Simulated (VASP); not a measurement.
# I (Cmce) in VASP: single point with PBE

Aim: the single point of I with PBE.

All numbers are computed with VASP 6.6.1; they aren't measurements. Logs are shortened: lines on timing, memory, paths and dates and some standing lists are left out, and cuts for length are marked.

## 1. The cell of the first run

Symmetry: Cmce, No. 64, orthorhombic system. Conventional cell: a = 8.905 Å, b = 4.600 Å, c = 9.862 Å, α = 90.00°, β = 90.00°, γ = 90.00°. I (site symmetry m) has 3 I at 2.81 to 3.42 Å within 3.7 Å.

## 2. Single point, PBE

INCAR reads:

```
SYSTEM = I
ALGO = Normal ; EDIFF = 1E-6
ENCUT = 500 ; GGA = PE
GGA_COMPAT = .False. ; ISIF = 2
ISMEAR = 0 ; LASPH = .True.
LCHARG = .True. ; LELF = .True.
LREAL = .False. ; LVHAR = .True.
LWAVE = .False. ; NBANDS = 22
NELM = 120 ; PREC = Accurate
SIGMA = 0.05
```

KPOINTS reads:

```
k-points
0
Gamma
  6 6 2
  0 0 0
```

POSCAR reads:

```
I
1.0
    4.4527255543     -2.2999728788      0.0000000000
    4.4527255543      2.2999728788      0.0000000000
    0.0000000000      0.0000000000      9.8618554801
I
4
Direct
    0.8414603346      0.1585396654      0.1220019291
    0.1585396654      0.8414603346      0.8779980709
    0.3414603346      0.6585396654      0.3779980709
    0.6585396654      0.3414603346      0.6220019291
```

Potentials or basis: VASP PAW PBE potentials, release 64 (I).

On the command line:

```bash
> cat potpaw_PBE.64/I/POTCAR > POTCAR
> mpirun -np 1 vasp_std > vasp.out
```

OUTCAR:

```text
SYSTEM = I
   EDIFF = 1E-6
   ENCUT = 500
   GGA = PE
   ISIF = 2
   ISMEAR = 0
   LASPH = .True.
   LREAL = .False.
   NELM = 120
   PREC = Accurate

 ion  position               nearest neighbor table
   1  0.841  0.159  0.122-   2 2.81   3 3.42   3 3.42
   2  0.159  0.841  0.878-   1 2.81   4 3.42   4 3.42
   3  0.341  0.659  0.378-   4 2.81   1 3.42   1 3.42
   4  0.659  0.341  0.622-   3 2.81   2 3.42   2 3.42

  LATTYP: Found a base centered orthorhombic cell.
 ALAT       =     4.5999457576
 B/A-ratio  =     1.9359904612
 C/A-ratio  =     2.1439069067

  Lattice vectors:

 A1 = (  -4.4527255543,  -2.2999728788,   0.0000000000)
 A2 = (   4.4527255543,  -2.2999728788,   0.0000000000)
 A3 = (   0.0000000000,   0.0000000000,   9.8618554801)

Analysis of symmetry for initial positions (statically):
=====================================================================
 Subroutine PRICEL returns:
 Original cell was already a primitive cell.

 Routine SETGRP: Setting up the symmetry group for a
 base centered orthorhombic supercell.

 Subroutine GETGRP returns: Found  8 space group operations
 (whereof  4 operations were pure point group operations)
 out of a pool of  8 trial point group operations.

The static configuration has the point symmetry C_2h.
 The point group associated with its full space group is D_2h.

Analysis of symmetry for dynamics (positions and initial velocities):
=====================================================================
 Subroutine PRICEL returns:
 Original cell was already a primitive cell.

 Routine SETGRP: Setting up the symmetry group for a
 base centered orthorhombic supercell.

 Subroutine GETGRP returns: Found  8 space group operations
 (whereof  4 operations were pure point group operations)
 out of a pool of  8 trial point group operations.

The dynamic configuration has the point symmetry C_2h.
 The point group associated with its full space group is D_2h.

 Subroutine INISYM returns: Found  8 space group operations
 (whereof  4 operations are pure point group operations),
 and found     1 'primitive' translations

----------------------------------------------------------------------------------------

                                     Primitive cell

  volume of cell :     201.9934

  direct lattice vectors                    reciprocal lattice vectors
     4.452725554 -2.299972879  0.000000000     0.112290774 -0.217393868  0.000000000
     4.452725554  2.299972879  0.000000000     0.112290774  0.217393868  0.000000000
     0.000000000  0.000000000  9.861855480     0.000000000  0.000000000  0.101400796

  length of vectors
     5.011650437  5.011650437  9.861855480     0.244682063  0.244682063  0.101400796

  position of ions in fractional coordinates (direct lattice)
     0.841460335  0.158539665  0.122001929
     0.158539665  0.841460335  0.877998071
     0.341460335  0.658539665  0.377998071
     0.658539665  0.341460335  0.622001929

  ion indices of the primitive-cell ions
   primitive index   ion index
                 1           1
                 2           2
                 3           3
                 4           4

----------------------------------------------------------------------------------------

 KPOINTS: k-points

Automatic generation of k-mesh.
 Grid dimensions read from file:
 generate k-points for:    6    6    2

 Generating k-lattice:

  Cartesian coordinates                     Fractional coordinates (reciprocal lattice)
     0.018715129 -0.036232311  0.000000000     0.166666667  0.000000000  0.000000000
     0.018715129  0.036232311  0.000000000     0.000000000  0.166666667  0.000000000
     0.000000000  0.000000000  0.050700398     0.000000000  0.000000000  0.500000000

  Length of vectors
     0.040780344  0.040780344  0.050700398

  Shift w.r.t. Gamma in fractional coordinates (k-lattice)
     0.000000000  0.000000000  0.000000000

 Subroutine IBZKPT returns following result:
 ===========================================

 Found     26 irreducible k-points:

 Following reciprocal coordinates:
            Coordinates               Weight
  0.000000  0.000000  0.000000      1.000000
  0.166667  0.000000  0.000000      4.000000
  0.333333 -0.000000  0.000000      4.000000
  0.500000  0.000000  0.000000      2.000000
  0.166667  0.166667  0.000000      2.000000
  0.333333  0.166667  0.000000      4.000000
[... 16 lines left out ...]
  0.333333  0.333333  0.500000      2.000000
  0.500000  0.333333  0.500000      4.000000
 [... further k-points ...]
   k-points           NKPTS =     26   k-points in BZ     NKDIM =     26   number of bands    NBANDS=     22
   number of dos      NEDOS =    301   number of ions     NIONS =      4
   total plane-waves  NPLWV = 115200
   dimension x,y,z NGX =    40 NGY =   40 NGZ =   72
   dimension x,y,z NGXF=    80 NGYF=   80 NGZF=  144
   ions per type =               4
   NGX,Y,Z   is equivalent  to a cutoff of  13.27, 13.27, 12.14 a.u.
   NGXF,Y,Z  is equivalent  to a cutoff of  26.54, 26.54, 24.27 a.u.
 SYSTEM =  I
   PREC   = accura    normal or accurate (medium, high low for compatibility)
   ISTART =      0    job   : 0-new  1-cont  2-samecut
   ICHARG =      2    charge: 1-file 2-atom 10-const
   ISPIN  =      1    spin polarized calculation?
   LNONCOLLINEAR =      F non collinear calculations
   LSORBIT =      F    spin-orbit coupling
   LASPH  =      T    aspherical Exc in radial PAW
   ENCUT  =  500.0 eV  36.75 Ry    6.06 a.u.   9.14  9.14 17.98*2*pi/ulx,y,z
   NELM   =    120;   NELMIN=  2; NELMDL= -5     # of ELM steps
   EDIFF  = 0.1E-05   stopping-criterion for ELM
   LREAL  =      F    real-space projection
   EDIFFG = 0.1E-04   stopping-criterion for IOM
   NSW    =      0    number of steps for IOM
   IBRION =     -1    ionic relax: 0-MD 1-quasi-New 2-CG
   NFREE  =      0    steps in history (QN), initial steepest desc. (CG)
   ISIF   =      2    stress and relaxation
   ISYM   =      2    0-nonsym 1-usesym 2-fastsym
   POTIM  = 0.5000    time-step for ionic-motion
   TEBEG  =    0.0;   TEEND  =   0.0 temperature during run
   PSTRESS=    0.0 pullay stress
   NELECT =      28.0000    total number of electrons
   NUPDOWN=      -1.0000    fix difference up-down
   EMIN   =  10.00;   EMAX   =-10.00  energy-range for DOS
   EFERMI =   0.00;   METHOD = LEGACY
   ISMEAR =     0;   SIGMA  =   0.05  broadening in eV -4-tet -1-fermi 0-gaus
   EFERMI_NEDOS =   21; number of points for ismear=-14 and -15
   IALGO  =     38    algorithm
   IMIX   =      4    mixing-type and parameters
     AMIX     =   0.40;   BMIX     =  1.00
     AMIX_MAG =   1.60;   BMIX_MAG =  1.00
  volume/ion in A,a.u.               =      50.50       340.78
  Fermi-wavevector in a.u.,A,eV,Ry     =   0.847257  1.601083  9.766863  0.717844
  Thomas-Fermi vector in A             =   1.962734
   LORBIT       =      0    0 simple, 1 ext, 2 COOP (PROOUT), +10 PAW based schemes
   GGA     = PE    functional components
   LHFCALC =     F    Hartree Fock is set to
   AEXX    =    0.0000 exact exchange contribution
   IVDW    =     0    specifies the selected vdW correction
   LEPSILON=     F    determine dielectric tensor
   LRPA    =     F    only Hartree local field effects (RPA)
 non-spin polarized calculation
 Gauss-broadening in eV      SIGMA  =   0.05
  energy-cutoff  :      500.00
  volume of cell :      201.99
 maximum number of plane-waves:      5152
 NGX is ok and might be reduce to    40

 number of electron      28.0000002 magnetization

 Free energy of the ion-electron system (eV)
  ---------------------------------------------------
  ext. energy  EPLUGINS =         0.00000000
  ---------------------------------------------------
  free energy    TOTEN  =        -6.08579643 eV

  energy without entropy =       -6.08579643  energy(sigma->0) =       -6.08579643

 E-fermi :   1.3800     XC(G=0):  -7.1892

 val. band max:        1.1678977234   @ k =   0.0000   0.0000   0.0000
 cond. band min:       2.1986805552   @ k =   0.5000   0.5000   0.0000
 fundamental gap:      1.0307828318
 Fermi energy:         1.3799634252

 k-point     1 :       0.0000    0.0000    0.0000
  band No.  band energies     occupation
      1     -12.0558      2.00000
      2     -11.4120      2.00000
      3     -10.5328      2.00000
      4      -9.4109      2.00000
      5      -3.1223      2.00000
      6      -1.8057      2.00000
[... 14 lines left out ...]
     21       8.6225      0.00000
     22       8.8933      0.00000

 k-point     2 :       0.1667    0.0000    0.0000
  band No.  band energies     occupation
      1     -11.9732      2.00000
      2     -11.4018      2.00000
      3     -10.4696      2.00000
      4      -9.5102      2.00000
      5      -3.1204      2.00000
      6      -2.1131      2.00000
[... 14 lines left out ...]
     21       8.3252      0.00000
     22       8.6882      0.00000

 k-point     3 :       0.3333   -0.0000    0.0000
  band No.  band energies     occupation
      1     -11.7634      2.00000
      2     -11.4152      2.00000
      3     -10.2985      2.00000
      4      -9.7615      2.00000
      5      -3.1991      2.00000
      6      -2.8016      2.00000
[... 14 lines left out ...]
     21       8.4823      0.00000
     22       9.1034      0.00000
[... 476 lines left out ...]
 k-point    23 :       0.3333    0.3333    0.5000
  band No.  band energies     occupation
      1     -11.7717      2.00000
      2     -11.7717      2.00000
      3      -9.8754      2.00000
      4      -9.8754      2.00000
      5      -2.5261      2.00000
      6      -2.5261      2.00000
[... 14 lines left out ...]
     21       8.4224      0.00000
     22       8.4224      0.00000

 k-point    24 :       0.5000    0.3333    0.5000
  band No.  band energies     occupation
      1     -11.7062      2.00000
      2     -11.7062      2.00000
      3      -9.9066      2.00000
      4      -9.9066      2.00000
      5      -2.6987      2.00000
      6      -2.6987      2.00000
[... 14 lines left out ...]
     21       8.8301      0.00000
     22       8.8301      0.00000

 [... further k-points ...]

------------------------ aborting loop because EDIFF is reached ----------------------------------------

  FORCE on cell =-STRESS in cart. coord.  units (eV):
  Direction    XX          YY          ZZ          XY          YZ          ZX
  --------------------------------------------------------------------------------------
  -------------------------------------------------------------------------------------
  Total        0.0423012      0.0000106     -0.1331400      0.0000000      0.0000000      0.0000000
  in kB        0.3355259      0.0000840     -1.0560434      0.0000000      0.0000000      0.0000000
  external PRESSURE =      -0.2401445 kB  Pullay stress =       0.0000000 kB

 VOLUME and BASIS-vectors are now :
 -----------------------------------------------------------------------------
  energy-cutoff  :      500.00
  volume of cell :      201.99
      direct lattice vectors                 reciprocal lattice vectors
     4.452725554 -2.299972879  0.000000000     0.112290774 -0.217393868  0.000000000
     4.452725554  2.299972879  0.000000000     0.112290774  0.217393868  0.000000000
     0.000000000  0.000000000  9.861855480     0.000000000  0.000000000  0.101400796

 POSITION                                       TOTAL-FORCE (eV/Angst)
 -----------------------------------------------------------------------------------
      4.45273     -1.57070      1.20317         0.000000     -0.016514     -0.022340
      4.45273      1.57070      8.65869         0.000000      0.016514      0.022340
      4.45273      0.72927      3.72776         0.000000     -0.016514      0.022340
      4.45273     -0.72927      6.13409         0.000000      0.016514     -0.022340
 -----------------------------------------------------------------------------------
    total drift:                               -0.000000      0.000000      0.000000

  FREE ENERGIE OF THE ION-ELECTRON SYSTEM (eV)
  ---------------------------------------------------
  free  energy   TOTEN  =        -6.0857964310 eV

  energy  without entropy=       -6.0857964310  energy(sigma->0) =       -6.08579643
```

Run time: 1.8 min. Hardware: 1 thread of Intel Xeon 8481C, shared host; peak memory 0.35 GiB.

What came out:

```yaml
Free_energy: -6.0858 eV
Pressure: 0.0 GPa
Largest_force: 0.028 eV/Å
Band_gap_on_the_k_mesh: 1.03 eV (least direct gap 1.05 eV)
```

Forces in eV/Å, atoms in the order of the input:
```
I    0.000 -0.017 -0.022
I    0.000  0.017  0.022
I    0.000 -0.017  0.022
I    0.000  0.017 -0.022
```

Stress tensor (GPa, compression positive):
```
 0.03  0.00  0.00
 0.00  0.00  0.00
 0.00  0.00 -0.11
```

Levels at points of the mesh, in eV from the valence-band top:
| k point | band 10 | band 11 | band 12 | band 13 | band 14 | band 15 | band 16 | band 17 | band 18 | band 19 |
| --- | --- | --- | --- | --- | --- | --- | --- | --- | --- | --- |
| (0.00, 0.00, 0.00) | -1.34 | -1.29 | -0.76 | -0.57 | 0.00 | 1.05 | 1.88 | 4.66 | 5.23 | 5.47 |
| (0.50, 0.00, 0.00) | -1.75 | -1.44 | -1.44 | -0.71 | -0.71 | 2.13 | 2.13 | 5.48 | 5.48 | 7.06 |
| (0.50, 0.50, 0.00) | -1.56 | -1.55 | -1.32 | -0.62 | -0.16 | 1.03 | 1.81 | 5.20 | 6.26 | 6.51 |
| (0.00, 0.00, 0.50) | -1.61 | -0.87 | -0.87 | -0.30 | -0.30 | 1.29 | 1.29 | 5.10 | 5.10 | 6.04 |
| (0.50, 0.00, 0.50) | -1.79 | -0.74 | -0.74 | -0.04 | -0.04 | 1.36 | 1.36 | 5.82 | 5.82 | 6.43 |
| (0.50, 0.50, 0.50) | -1.68 | -0.94 | -0.94 | -0.72 | -0.72 | 1.26 | 1.26 | 6.12 | 6.12 | 7.06 |

Caveat: spin-orbit coupling is left out, which moves the levels of the heavy elements.
